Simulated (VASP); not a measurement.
# YSi11O23 (a cell with a defect) in VASP: single point with PBE0

Aim: the single point of YSi11O23 (a cell with a defect) with PBE0.

All numbers are computed with VASP 6.6.1; they aren't measurements. Logs are shortened: lines on timing, memory, paths and dates and some standing lists are left out, and cuts for length are marked.

## Step 1: The cell of the first run

The cell holds a defect, 35 atoms: a = 7.454 Å, b = 7.454 Å, c = 10.042 Å, α = 70.32°, β = 70.32°, γ = 71.37°.

## Step 2: Single point, PBE0

POSCAR reads:

```
YSi11O23
1.0
   -2.5104095144      4.3481568267      5.5092742089
    5.0208190287      0.0000000000      5.5092742089
    5.0208190287      8.6963136534      0.0000000000
Si O Y
11 23 1
Direct
    0.4016594688      0.9014907050      0.0442908698
    0.9154944026      0.4299524610      0.2651140457
   -0.0073528417     -0.0068881303      0.2626662140
    0.5002416108      0.4880630444      0.0061199426
    0.0771101358      0.5631178896      0.4512010586
    0.5860286137      0.0566950176      0.2091037663
    0.4076729365      0.9672766151      0.5499743366
    0.9033407207      0.4297484588      0.7769264064
    0.0048626248      0.0049808423      0.7631297911
    0.1118972390      0.5718627254      0.9285242333
    0.5998494103      0.1028825442      0.7222339637
    0.0723650997      0.4782108945      0.3222649264
    0.5513314353      0.9429634320      0.1107958668
    0.0343920830      0.8035297340      0.3966797699
    0.5500860974      0.2897865888      0.1304924509
    0.1787535773      0.0017630842      0.1195619929
    0.7000283864      0.5355175907      0.3363712864
    0.2799391641      0.4729599084      0.4917983611
    0.8134729595      0.9768008429      0.2132396248
    0.4208729479      0.6664815652      0.0844487238
    0.9438649092      0.1905708785      0.3146209334
    0.4392747472      0.0220594208      0.3713661454
    0.9654005673      0.5004812194      0.0859175383
    0.0735785680      0.4974306566      0.8061251192
    0.5536158451      1.0635108295      0.5811110477
    0.0823818206      0.8086099593      0.8835686924
    0.1745554410      0.0616902043      0.6153639716
    0.6929342535      0.5249714289      0.8731859696
    0.3370877717      0.4700524553      0.9391299676
    0.8262933178      0.9628402952      0.7289490536
    0.4459765149      0.7371530936      0.6211221028
    0.9337307787      0.1919619421      0.8353488094
    0.4490487722     -0.0124119831      0.8692699029
    0.9004234271      0.5067458638      0.6035776226
    0.5157638740      0.4889774122      0.5477072025
```

INCAR.step1 reads:

```
SYSTEM = YSi11O23
ALGO = Normal
EDIFF = 1E-5
ENCUT = 520
GGA = PE
GGA_COMPAT = .FALSE.
ISIF = 2
ISMEAR = -1
LASPH = .TRUE.
LCHARG = .FALSE.
LREAL = Auto
LWAVE = .TRUE.
NBANDS = 120
NELECT = 194.0
NELM = 120
PREC = Accurate
SIGMA = 0.01
```

INCAR.step2 reads:

```
SYSTEM = YSi11O23
AEXX = 0.25
ALGO = Normal
EDIFF = 1E-6
ENCUT = 520
GGA = PE
GGA_COMPAT = .FALSE.
ISIF = 2
ISMEAR = -1
ISTART = 1
LASPH = .TRUE.
LCHARG = .FALSE.
LHFCALC = .TRUE.
LREAL = Auto
LWAVE = .FALSE.
NBANDS = 120
NELECT = 194.0
NELM = 120
PREC = Accurate
PRECFOCK = Fast
SIGMA = 0.01
```

KPOINTS reads:

```
Automatic mesh
0
Gamma
  1 1 1
  0.25 0.25 0.25
```

Potentials or basis: VASP PAW PBE potentials, release 64 (Si, O, Y_sv).

Run with:

```bash
$ cat potpaw_PBE.64/Si/POTCAR potpaw_PBE.64/O/POTCAR potpaw_PBE.64/Y_sv/POTCAR > POTCAR
$ cp INCAR.step1 INCAR
$ mpirun -np 1 vasp_std > vasp.out
$ cp INCAR.step2 INCAR
$ mpirun -np 1 vasp_std > vasp.out
```

OUTCAR:

```text
SYSTEM = YSi11O23
   AEXX = 0.25
   EDIFF = 1E-6
   ENCUT = 520
   GGA = PE
   ISIF = 2
   ISMEAR = -1
   ISTART = 1
   LASPH = .TRUE.
   LHFCALC = .TRUE.
   LREAL = Auto
   NELECT = 194.0
   NELM = 120
   PREC = Accurate
   PRECFOCK = Fast

 ion  position               nearest neighbor table
   1  0.402  0.901  0.044-  33 1.61  16 1.62  13 1.63  20 1.63   4 3.06   3 3.12   6 3.13  11 3.13

   2  0.915  0.430  0.265-  17 1.58  12 1.64  23 1.64  21 1.65   5 3.08   3 3.13  35 3.38
   3  0.993  0.993  0.263-  21 1.62  14 1.62  19 1.62  16 1.63   5 3.11   6 3.12   1 3.12   2 3.13

   4  0.500  0.488  0.006-  15 1.61  20 1.62  28 1.62  29 1.63   1 3.06  10 3.07   8 3.11
   5  0.077  0.563  0.451-  18 1.58  12 1.64  14 1.64  34 1.68   8 3.02   2 3.08   3 3.11  35 3.54
[... 8 lines left out ...]
  10  0.112  0.572  0.929-  23 1.62  26 1.63  29 1.63  24 1.64   4 3.07   9 3.07   8 3.10
  11  0.600  0.103  0.722-  33 1.68  30 1.69  25 1.70  35 2.82   9 3.01   1 3.13   7 3.14
  12  0.072  0.478  0.322-   5 1.64   2 1.64
  13  0.551  0.943  0.111-   6 1.62   1 1.63
  14  0.034  0.804  0.397-   3 1.62   5 1.64
  15  0.550  0.290  0.130-   4 1.61   6 1.62
  16  0.179  0.002  0.120-   1 1.62   3 1.63
  17  0.700  0.536  0.336-   2 1.58  35 2.09
  18  0.280  0.473  0.492-   5 1.58  35 2.06
  19  0.813  0.977  0.213-   6 1.62   3 1.62
  20  0.421  0.666  0.084-   4 1.62   1 1.63
  21  0.944  0.191  0.315-   3 1.62   2 1.65
  22  0.439  0.022  0.371-   6 1.62   7 1.65
  23  0.965  0.500  0.086-  10 1.62   2 1.64
  24  0.074  0.497  0.806-  10 1.64   8 1.65
  25  0.554  0.064  0.581-   7 1.64  11 1.70  35 3.00
  26  0.082  0.809  0.884-  10 1.63   9 1.64
  27  0.175  0.062  0.615-   9 1.62   7 1.65
  28  0.693  0.525  0.873-   8 1.62   4 1.62
  29  0.337  0.470  0.939-  10 1.63   4 1.63
  30  0.826  0.963  0.729-   9 1.62  11 1.69
  31  0.446  0.737  0.621-   7 1.59  35 2.07
  32  0.934  0.192  0.835-   8 1.63   9 1.64
  33  0.449  0.988  0.869-   1 1.61  11 1.68
  34  0.900  0.507  0.604-   8 1.64   5 1.68  35 3.15
  35  0.516  0.489  0.548-  18 2.06  31 2.07  17 2.09  11 2.82  25 3.00  34 3.15   2 3.38   7 3.40
                             5 3.54

  LATTYP: Found a base centered monoclinic cell.
 ALAT       =    12.1085520585
 B/A-ratio  =     0.7181959999
 C/A-ratio  =     0.8293013078
 COS(beta)  =    -0.4146506539

  Lattice vectors:

 A1 = (   2.5104095144,  -4.3481568267,  -5.5092742089)
 A2 = (  -5.0208190287,   0.0000000000,  -5.5092742089)
 A3 = (   5.0208190287,   8.6963136534,   0.0000000000)

Analysis of symmetry for initial positions (statically):
[... 179 lines left out ...]
   NUPDOWN=      -1.0000    fix difference up-down
   EMIN   =  10.00;   EMAX   =-10.00  energy-range for DOS
   EFERMI =   0.00;   METHOD = LEGACY
   ISMEAR =    -1;   SIGMA  =   0.01  broadening in eV -4-tet -1-fermi 0-gaus
   EFERMI_NEDOS =   21; number of points for ismear=-14 and -15
   IALGO  =     38    algorithm
   IMIX   =      1    mixing-type and parameters
     AMIX     =   0.40;   BMIX     =  1.00
     AMIX_MAG =   1.60;   BMIX_MAG =  1.00
  volume/ion in A,a.u.               =      13.75        92.76
  Fermi-wavevector in a.u.,A,eV,Ry     =   1.209476  2.285579 19.903050  1.462833
  Thomas-Fermi vector in A             =   2.345053
   LORBIT       =      0    0 simple, 1 ext, 2 COOP (PROOUT), +10 PAW based schemes
   GGA     = PE    functional components
   LHFCALC =     T    Hartree Fock is set to
   PRECFOCK=fast      Normal, Fast or Accurate (Low or Medium for compatibility)
   ENCUT4O =  -1.0   cutoff for four orbital integrals eV
   NKREDX  =     1    reduce k-point grid by
   NKREDY  =     1    reduce k-point grid by
   NKREDZ  =     1    reduce k-point grid by
   AEXX    =    0.2500 exact exchange contribution
   HFSCREEN=    0.0000 screening length (either q_TF or 0.3 A-1)
   HFSCREENC=   0.0000 screening length for correlation (either q_TF or 0.3 A-1)
   ENCUTFOCK=  -1.0 apply spherical cutoff to Coloumb kernel
   IVDW    =     0    specifies the selected vdW correction
   LEPSILON=     F    determine dielectric tensor
   LRPA    =     F    only Hartree local field effects (RPA)
 non-spin polarized calculation
  energy-cutoff  :      520.00
  volume of cell :      481.10
 maximum number of plane-waves:     12934
 NGX is ok and might be reduce to    56

 number of electron     194.0000007 magnetization

 Free energy of the ion-electron system (eV)
  ---------------------------------------------------
  ext. energy  EPLUGINS =         0.00000000
  ---------------------------------------------------
  free energy    TOTEN  =      -354.89967525 eV

  energy without entropy =     -354.89967525  energy(sigma->0) =     -354.89967525

 E-fermi :   1.9563     XC(G=0):  -7.0517

 val. band max:        1.6563175665   @ k =   0.2500   0.2500   0.2500
 cond. band min:       7.5531851349   @ k =   0.2500   0.2500   0.2500
 fundamental gap:      5.8968675684
 Fermi energy:         1.9563411980

 k-point     1 :       0.2500    0.2500    0.2500
  band No.  band energies     occupation
      1     -41.9042      2.00000
      2     -22.0234      2.00000
      3     -21.6678      2.00000
      4     -21.5496      2.00000
      5     -21.4680      2.00000
      6     -21.3910      2.00000
[... 101 lines left out ...]
    108      10.3734      0.00000
    109      10.4982      0.00000
 [bands above 109 left out]

------------------------ aborting loop because EDIFF is reached ----------------------------------------

  FORCE on cell =-STRESS in cart. coord.  units (eV):
  Direction    XX          YY          ZZ          XY          YZ          ZX
  --------------------------------------------------------------------------------------
  -------------------------------------------------------------------------------------
  Total        2.0079480     -4.1882045     -2.6741045     -4.7586732     -0.0286910     -1.4026538
  in kB        6.6869625    -13.9477550     -8.9054284    -15.8475568     -0.0955482     -4.6711834
  external PRESSURE =      -5.3887403 kB  Pullay stress =       0.0000000 kB

 VOLUME and BASIS-vectors are now :
 -----------------------------------------------------------------------------
  energy-cutoff  :      520.00
  volume of cell :      481.10
      direct lattice vectors                 reciprocal lattice vectors
    -2.510409514  4.348156827  5.509274209    -0.099585346  0.057495626  0.090756056
     5.020819029  0.000000000  5.509274209     0.099585346 -0.057495626  0.090756056
     5.020819029  8.696313653  0.000000000     0.049792673  0.086243439 -0.045378028

 POSITION                                       TOTAL-FORCE (eV/Angst)
 -----------------------------------------------------------------------------------
      3.74027      2.13165      7.17941        -0.023763     -0.031311     -0.016171
      1.19154      6.28623      7.41244         0.045465     -0.017137     -0.027271
      3.81308      6.60041     10.94009         0.016840     -0.002815     -0.015157
      1.22539      2.22835      5.44484         0.009252      0.060063      0.006252
      4.89913      4.25907      3.52719        -0.072415      0.089191      0.067687
     -0.13664      4.36658      3.54094        -0.033745     -0.002973      0.022937
[... 27 lines left out ...]
      3.31430      9.16408      7.75248        -0.145959      0.308058      0.222632
      3.91023      7.00566      5.53540         0.035713     -0.124401      0.050803
 -----------------------------------------------------------------------------------
    total drift:                                0.021858      0.021836      0.000786

  FREE ENERGIE OF THE ION-ELECTRON SYSTEM (eV)
  ---------------------------------------------------
  free  energy   TOTEN  =      -354.8996752550 eV

  energy  without entropy=     -354.8996752550  energy(sigma->0) =     -354.89967525
```

OSZICAR.step1:

```text
N       E                     dE             d eps       ncg     rms          rms(c)
DAV:   1     0.130707731056E+04    0.13071E+04   -0.10198E+05   248   0.150E+03
DAV:   2    -0.200491179452E+03   -0.15076E+04   -0.14748E+04   296   0.349E+02
DAV:   3    -0.309334152756E+03   -0.10884E+03   -0.10835E+03   296   0.993E+01
DAV:   4    -0.311901985582E+03   -0.25678E+01   -0.25627E+01   368   0.139E+01
DAV:   5    -0.311947917672E+03   -0.45932E-01   -0.45918E-01   336   0.158E+00    0.606E+01
DAV:   6    -0.272132773902E+03    0.39815E+02   -0.17745E+02   272   0.380E+01    0.384E+01
DAV:   7    -0.272522137496E+03   -0.38936E+00   -0.77971E+00   328   0.719E+00    0.198E+01
DAV:   8    -0.272534903197E+03   -0.12766E-01   -0.15082E+00   288   0.413E+00    0.403E+00
DAV:   9    -0.272497777108E+03    0.37126E-01   -0.40025E-01   336   0.246E+00    0.105E+00
DAV:  10    -0.272511973232E+03   -0.14196E-01   -0.73891E-02   288   0.882E-01    0.555E-01
DAV:  11    -0.272512294786E+03   -0.32155E-03   -0.88755E-03   344   0.347E-01    0.311E-01
DAV:  12    -0.272513896707E+03   -0.16019E-02   -0.26688E-03   288   0.215E-01    0.827E-02
DAV:  13    -0.272514093396E+03   -0.19669E-03   -0.80222E-04   344   0.115E-01    0.440E-02
DAV:  14    -0.272514116450E+03   -0.23054E-04   -0.15154E-04   288   0.498E-02    0.242E-02
DAV:  15    -0.272514113415E+03    0.30354E-05   -0.18159E-05   216   0.200E-02
   1 F= -.27251411E+03 E0= -.27251411E+03  d E =0.000000E+00
```

Run time: 27 min. Hardware: 1 thread of Intel Xeon 8259CL, shared host; peak memory 0.65 GiB.

Results:

```yaml
Free_energy: -354.8997 eV
Largest_force: 0.589 eV/Å
```

Forces in eV/Å, atoms in the order of the input:
```
Si  -0.024 -0.031 -0.016
Si   0.045 -0.017 -0.027
Si   0.017 -0.003 -0.015
Si   0.009  0.060  0.006
Si  -0.072  0.089  0.068
Si  -0.034 -0.003  0.023
Si   0.004  0.007 -0.001
Si   0.072  0.009 -0.014
Si  -0.005  0.037  0.010
Si  -0.014  0.044  0.003
Si  -0.411  0.040 -0.419
O    0.336 -0.049 -0.237
O    0.312 -0.101 -0.075
O   -0.236 -0.281 -0.081
O   -0.158 -0.191 -0.094
O   -0.099  0.298 -0.123
O   -0.449  0.255  0.153
O    0.306 -0.339 -0.145
O    0.313  0.090  0.097
O   -0.159 -0.316  0.219
O   -0.139 -0.303  0.110
O   -0.150  0.209  0.198
O   -0.093  0.197  0.210
O    0.288  0.075 -0.223
O    0.146  0.056 -0.322
O   -0.190 -0.295 -0.173
O   -0.119  0.356 -0.177
O   -0.182  0.154 -0.239
O    0.386  0.079  0.101
O    0.354  0.104  0.273
O    0.177 -0.352  0.287
O   -0.157 -0.363  0.178
O    0.034  0.302  0.175
O   -0.146  0.308  0.223
Y    0.036 -0.124  0.051
```

Levels at points of the mesh, in eV from the Fermi level:
| k point | band 95 | band 96 | band 97 | band 98 | band 99 | band 100 |
| --- | --- | --- | --- | --- | --- | --- |
| (0.25, 0.25, 0.25) | -2.76 | -2.64 | -0.30 | 5.60 | 5.82 | 6.44 |

Caveat: the k points lie up to 0.92 Å⁻¹ apart, too coarse for converged energies, forces and pressures; the cell carries a net charge on a neutralising background, which shifts energy and pressure; the cell is charged against a uniform background, so pressure and absolute levels hang on convention; the PAW data sets were made with another functional, which shifts forces and pressure a little.
